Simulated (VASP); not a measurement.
# Ru (P6_3/mmc) in VASP: single point with PBE+D3(BJ)

Aim: the single point of Ru with PBE+D3(BJ).

Everything below comes from runs of VASP 6.6.1. Logs are shortened: lines on timing, memory, paths and dates and some standing lists are left out, and cuts for length are marked.

**1. The cell of the first run**

Symmetry: P6_3/mmc, No. 194, hexagonal system. Conventional cell: a = 2.698 Å, b = 2.698 Å, c = 4.266 Å, α = 90.00°, β = 90.00°, γ = 120.00°. Ru (site symmetry -6m2) has 12 Ru at 2.64 to 2.70 Å within 3.5 Å.

**2. Single point, PBE+D3(BJ)**

INCAR reads:

```
PREC = Accurate
ENCUT = 500
EDIFF = 1E-6
ISMEAR = 0
SIGMA = 0.1
LREAL = F
LASPH = T
NELM = 120
ALGO = Normal
ISIF = 2
LWAVE = F
LCHARG = T
GGA = PE
IVDW = 12
LELF = T
LVHAR = T
NBANDS = 21
GGA_COMPAT = F
```

KPOINTS reads:

```
regular mesh
0
Gamma
  18 18 10
```

POSCAR reads:

```
Ru
1.0
    2.6975000527      0.0000000000      0.0000000000
   -1.3487500263      2.3361035723      0.0000000000
    0.0000000000      0.0000000000      4.2658172150
Ru
2
Direct
    0.3333333333      0.6666666667      0.2500000000
    0.6666666667      0.3333333333      0.7500000000
```

Potentials or basis: VASP PAW PBE potentials, release 64 (Ru_pv).

Command:

```bash
$ cat potpaw_PBE.64/Ru_pv/POTCAR > POTCAR
$ mpirun -np 1 vasp_std > vasp.out
```

OUTCAR:

```text
PREC = Accurate
   ENCUT = 500
   EDIFF = 1E-6
   ISMEAR = 0
   LREAL = F
   LASPH = T
   NELM = 120
   ISIF = 2
   GGA = PE
   IVDW = 12
 IVDW          = 12

 ion  position               nearest neighbor table
   1  0.333  0.667  0.250-   2 2.64   2 2.64   2 2.64   2 2.64   2 2.64   2 2.64
   2  0.667  0.333  0.750-   1 2.64   1 2.64   1 2.64   1 2.64   1 2.64   1 2.64

  LATTYP: Found a hexagonal cell.
 ALAT       =     2.6975000527
 C/A-ratio  =     1.5813965270

  Lattice vectors:

 A1 = (   2.6975000527,   0.0000000000,   0.0000000000)
 A2 = (  -1.3487500263,   2.3361035723,   0.0000000000)
 A3 = (   0.0000000000,   0.0000000000,   4.2658172150)

Analysis of symmetry for initial positions (statically):
=====================================================================
 Subroutine PRICEL returns:
 Original cell was already a primitive cell.

 Routine SETGRP: Setting up the symmetry group for a
 hexagonal supercell.

 Subroutine GETGRP returns: Found 24 space group operations
 (whereof 12 operations were pure point group operations)
 out of a pool of 24 trial point group operations.

The static configuration has the point symmetry D_3d.
 The point group associated with its full space group is D_6h.

Analysis of symmetry for dynamics (positions and initial velocities):
=====================================================================
 Subroutine PRICEL returns:
 Original cell was already a primitive cell.

 Routine SETGRP: Setting up the symmetry group for a
 hexagonal supercell.

 Subroutine GETGRP returns: Found 24 space group operations
 (whereof 12 operations were pure point group operations)
 out of a pool of 24 trial point group operations.

The dynamic configuration has the point symmetry D_3d.
 The point group associated with its full space group is D_6h.

 Subroutine INISYM returns: Found 24 space group operations
 (whereof 12 operations are pure point group operations),
 and found     1 'primitive' translations

----------------------------------------------------------------------------------------

                                     Primitive cell

  volume of cell :      26.8816

  direct lattice vectors                    reciprocal lattice vectors
     2.697500053  0.000000000  0.000000000     0.370713616  0.214031606  0.000000000
    -1.348750026  2.336103572  0.000000000     0.000000000  0.428063213  0.000000000
     0.000000000  0.000000000  4.265817215     0.000000000  0.000000000  0.234421671

  length of vectors
     2.697500053  2.697500053  4.265817215     0.428063213  0.428063213  0.234421671

  position of ions in fractional coordinates (direct lattice)
     0.333333333  0.666666667  0.250000000
     0.666666667  0.333333333  0.750000000

  ion indices of the primitive-cell ions
   primitive index   ion index
                 1           1
                 2           2

----------------------------------------------------------------------------------------

 KPOINTS: regular mesh

Automatic generation of k-mesh.
 Grid dimensions read from file:
 generate k-points for:   18   18   10

 Generating k-lattice:

  Cartesian coordinates                     Fractional coordinates (reciprocal lattice)
     0.020595201  0.011890645  0.000000000     0.055555556  0.000000000  0.000000000
     0.000000000  0.023781290  0.000000000     0.000000000  0.055555556  0.000000000
     0.000000000  0.000000000  0.023442167     0.000000000  0.000000000  0.100000000

  Length of vectors
     0.023781290  0.023781290  0.023442167

  Shift w.r.t. Gamma in fractional coordinates (k-lattice)
     0.000000000  0.000000000  0.000000000

 Subroutine IBZKPT returns following result:
 ===========================================

 Found    222 irreducible k-points:

 Following reciprocal coordinates:
            Coordinates               Weight
  0.000000  0.000000  0.000000      1.000000
  0.055556  0.000000  0.000000      6.000000
  0.111111  0.000000  0.000000      6.000000
  0.166667  0.000000  0.000000      6.000000
  0.222222  0.000000  0.000000      6.000000
  0.277778  0.000000  0.000000      6.000000
[... 16 lines left out ...]
  0.333333  0.111111  0.000000     12.000000
  0.388889  0.111111  0.000000     12.000000
 [... further k-points ...]
   k-points           NKPTS =    222   k-points in BZ     NKDIM =    222   number of bands    NBANDS=     21
   number of dos      NEDOS =    301   number of ions     NIONS =      2
   total plane-waves  NPLWV =  12800
   dimension x,y,z NGX =    20 NGY =   20 NGZ =   32
   dimension x,y,z NGXF=    40 NGYF=   40 NGZF=   64
   ions per type =               2
   NGX,Y,Z   is equivalent  to a cutoff of  12.33, 12.33, 12.47 a.u.
   NGXF,Y,Z  is equivalent  to a cutoff of  24.65, 24.65, 24.94 a.u.
 SYSTEM =  unknown system
   PREC   = accura    normal or accurate (medium, high low for compatibility)
   ISTART =      0    job   : 0-new  1-cont  2-samecut
   ICHARG =      2    charge: 1-file 2-atom 10-const
   ISPIN  =      1    spin polarized calculation?
   LNONCOLLINEAR =      F non collinear calculations
   LSORBIT =      F    spin-orbit coupling
   LASPH  =      T    aspherical Exc in radial PAW
   ENCUT  =  500.0 eV  36.75 Ry    6.06 a.u.   4.92  4.92  7.78*2*pi/ulx,y,z
   NELM   =    120;   NELMIN=  2; NELMDL= -5     # of ELM steps
   EDIFF  = 0.1E-05   stopping-criterion for ELM
   LREAL  =      F    real-space projection
   EDIFFG = 0.1E-04   stopping-criterion for IOM
   NSW    =      0    number of steps for IOM
   IBRION =     -1    ionic relax: 0-MD 1-quasi-New 2-CG
   NFREE  =      0    steps in history (QN), initial steepest desc. (CG)
   ISIF   =      2    stress and relaxation
   ISYM   =      2    0-nonsym 1-usesym 2-fastsym
   POTIM  = 0.5000    time-step for ionic-motion
   TEBEG  =    0.0;   TEEND  =   0.0 temperature during run
   PSTRESS=    0.0 pullay stress
   NELECT =      28.0000    total number of electrons
   NUPDOWN=      -1.0000    fix difference up-down
   EMIN   =  10.00;   EMAX   =-10.00  energy-range for DOS
   EFERMI =   0.00;   METHOD = LEGACY
   ISMEAR =     0;   SIGMA  =   0.10  broadening in eV -4-tet -1-fermi 0-gaus
   EFERMI_NEDOS =   21; number of points for ismear=-14 and -15
   IALGO  =     38    algorithm
   IMIX   =      4    mixing-type and parameters
     AMIX     =   0.40;   BMIX     =  1.00
     AMIX_MAG =   1.60;   BMIX_MAG =  1.00
  volume/ion in A,a.u.               =      13.44        90.70
  Fermi-wavevector in a.u.,A,eV,Ry     =   1.659494  3.135988 37.469342  2.753919
  Thomas-Fermi vector in A             =   2.746893
   LORBIT       =      0    0 simple, 1 ext, 2 COOP (PROOUT), +10 PAW based schemes
   GGA     = PE    functional components
   LHFCALC =     F    Hartree Fock is set to
   AEXX    =    0.0000 exact exchange contribution
   IVDW    =    12    specifies the selected vdW correction
   LEPSILON=     F    determine dielectric tensor
   LRPA    =     F    only Hartree local field effects (RPA)
 non-spin polarized calculation
 Gauss-broadening in eV      SIGMA  =   0.10
  energy-cutoff  :      500.00
  volume of cell :       26.88
 maximum number of plane-waves:       699
 NGX is ok and might be reduce to    20

 number of electron      28.0000003 magnetization

 Free energy of the ion-electron system (eV)
  ---------------------------------------------------
  ext. energy  EPLUGINS =         0.00000000
  ---------------------------------------------------
  free energy    TOTEN  =       -18.45612339 eV

  energy without entropy =      -18.44713857  energy(sigma->0) =      -18.45163098

 E-fermi :  13.0191     XC(G=0): -14.1821

 val. band max:       13.0176470138   @ k =   0.1667   0.1111   0.3000
 cond. band min:      13.0294578421   @ k =   0.0000   0.0000   0.2000
 fundamental gap:      0.0118108283
 Fermi energy:        13.0190534337

 k-point     1 :       0.0000    0.0000    0.0000
  band No.  band energies     occupation
      1     -30.6623      2.00000
      2     -29.6967      2.00000
      3     -29.6967      2.00000
      4     -29.5206      2.00000
      5     -29.5206      2.00000
      6     -29.4787      2.00000
[... 13 lines left out ...]
     20      23.4371      0.00000
     21      23.5241      0.00000

 k-point     2 :       0.0556    0.0000    0.0000
  band No.  band energies     occupation
      1     -30.6514      2.00000
      2     -29.7200      2.00000
      3     -29.7046      2.00000
      4     -29.5449      2.00000
      5     -29.5237      2.00000
      6     -29.4837      2.00000
[... 13 lines left out ...]
     20      23.4370      0.00000
     21      23.5131      0.00000

 k-point     3 :       0.1111    0.0000    0.0000
  band No.  band energies     occupation
      1     -30.6193      2.00000
      2     -29.7870      2.00000
      3     -29.7270      2.00000
      4     -29.6144      2.00000
      5     -29.5331      2.00000
      6     -29.4989      2.00000
[... 13 lines left out ...]
     20      23.4371      0.00000
     21      23.4855      0.00000

 k-point     4 :       0.1667    0.0000    0.0000
  band No.  band energies     occupation
      1     -30.5680      2.00000
      2     -29.8898      2.00000
      3     -29.7603      2.00000
      4     -29.7189      2.00000
      5     -29.5482      2.00000
      6     -29.5243      2.00000
[... 13 lines left out ...]
     20      23.4370      0.00000
     21      23.4616      0.00000

 k-point     5 :       0.2222    0.0000    0.0000
  band No.  band energies     occupation
      1     -30.5006      2.00000
      2     -30.0159      2.00000
      3     -29.8440      2.00000
      4     -29.8001      2.00000
      5     -29.5677      2.00000
      6     -29.5598      2.00000
[... 13 lines left out ...]
     20      23.4370      0.00000
     21      23.4501      0.00000
[... 382 lines left out ...]
     20      23.4369      0.00000
     21      23.4463      0.00000

 k-point    22 :       0.2778    0.1111    0.0000
  band No.  band energies     occupation
      1     -30.3127      2.00000
      2     -30.2618      2.00000
      3     -30.1232      2.00000
      4     -29.8936      2.00000
      5     -29.6730      2.00000
      6     -29.6628      2.00000
[... 13 lines left out ...]
     20      23.4364      0.00000
     21      23.4402      0.00000

 k-point    23 :       0.3333    0.1111    0.0000
  band No.  band energies     occupation
      1     -30.3576      2.00000
      2     -30.2316      2.00000
      3     -30.1879      2.00000
      4     -29.9422      2.00000
      5     -29.7293      2.00000
      6     -29.6846      2.00000
[... 13 lines left out ...]
     20      23.4368      0.00000
     21      23.9510      0.00000

 k-point    24 :       0.3889    0.1111    0.0000
  band No.  band energies     occupation
      1     -30.4199      2.00000
      2     -30.2301      2.00000
      3     -30.1659      2.00000
      4     -29.9733      2.00000
      5     -29.7788      2.00000
      6     -29.6988      2.00000
[... 13 lines left out ...]
     20      23.4363      0.00000
     21      24.2929      0.00000

 [... further k-points ...]

------------------------ aborting loop because EDIFF is reached ----------------------------------------

 Edisp (eV)   -1.26134

 E8    (eV) :    -0.5755

  FORCE on cell =-STRESS in cart. coord.  units (eV):
  Direction    XX          YY          ZZ          XY          YZ          ZX
  --------------------------------------------------------------------------------------
  -------------------------------------------------------------------------------------
  Total      -0.00208    -0.00208    -0.00174    -0.00000     0.00000    -0.00000
  in kB      -0.12380    -0.12380    -0.10392    -0.00000     0.00000    -0.00000
  external pressure =       -0.12 kB  Pullay stress =        0.00 kB

 VOLUME and BASIS-vectors are now :
 -----------------------------------------------------------------------------
  energy-cutoff  :      500.00
  volume of cell :       26.88
      direct lattice vectors                 reciprocal lattice vectors
     2.697500053  0.000000000  0.000000000     0.370713616  0.214031606  0.000000000
    -1.348750026  2.336103572  0.000000000     0.000000000  0.428063213  0.000000000
     0.000000000  0.000000000  4.265817215     0.000000000  0.000000000  0.234421671

 POSITION                                       TOTAL-FORCE (eV/Angst)
 -----------------------------------------------------------------------------------
     -0.00000      1.55740      1.06645         0.000000     -0.000000      0.000000
      1.34875      0.77870      3.19936        -0.000000      0.000000      0.000000
 -----------------------------------------------------------------------------------
    total drift:                               -0.000000      0.000000     -0.000000

  FREE ENERGIE OF THE ION-ELECTRON SYSTEM (eV)
  ---------------------------------------------------
  free  energy   TOTEN  =       -19.7174644127 eV

  energy  without entropy=      -19.7084795962  energy(sigma->0) =      -19.71297200
```

Run time: 96 s. Hardware: 1 thread of Intel Xeon (Emerald Rapids), shared host; peak memory 0.22 GiB.

What came out:

* Free energy: -19.7175 eV
* Pressure: 0.0 GPa
* Band gap on the k mesh: zero (bands 14 and 15 overlap by 3.18 eV)
* Dispersion energy per atom: -0.631 eV
